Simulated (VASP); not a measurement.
# WS2: single point with PBE+D3(BJ)

System: WS2, a slab with vacuum.

```xyz
3
Lattice="3.1752 0.0000 0.0000 -1.5876 2.7498 0.0000 0.0000 0.0000 32.0000" Properties=species:S:1:pos:R:3 pbc="T T T"
W     0.0000    0.0000   16.0000
S     0.0000    1.8332   17.5853
S     1.5876    0.9166   14.4147
```

```
Program             : VASP 6.6.1
Task                : single point
Functional          : PBE
Dispersion          : D3(BJ)
Potentials or basis : VASP PAW PBE potentials, release 64 (W_sv, S)
Cutoff              : 400 eV
k mesh              : 15 × 15 × 1
Occupations         : gaussian, width 0.1 eV
Spin                : no spin polarisation
```

```yaml
Largest_force: 0.059 eV/Å
Band_gap_on_the_k_mesh: zero (bands 13 and 14 overlap by 1.10 eV)
Dispersion_energy_per_atom: -0.307 eV
Work_function_of_the_upper_face: 4.82 eV
Work_function_of_the_lower_face: 4.82 eV
```

Forces on the atoms (eV/Å):
```
W    0.000  0.000  0.000
S    0.000  0.000  0.059
S    0.000  0.000 -0.059
```

Levels at points of the mesh, in eV from the Fermi level:
```tsv
k point	band 9	band 10	band 11	band 12	band 13	band 14	band 15	band 16	band 17	band 18
(0.00, 0.00, 0.00)	-4.16	-3.35	-1.02	-0.81	-0.81	-0.49	-0.49	3.41	3.41	4.24
```

It took 2.2 min on 1 thread of Intel Xeon 8481C, with other jobs on the host, peak memory 0.38 GiB.

Caveat: spin-orbit coupling is left out, which moves the levels of the heavy elements.
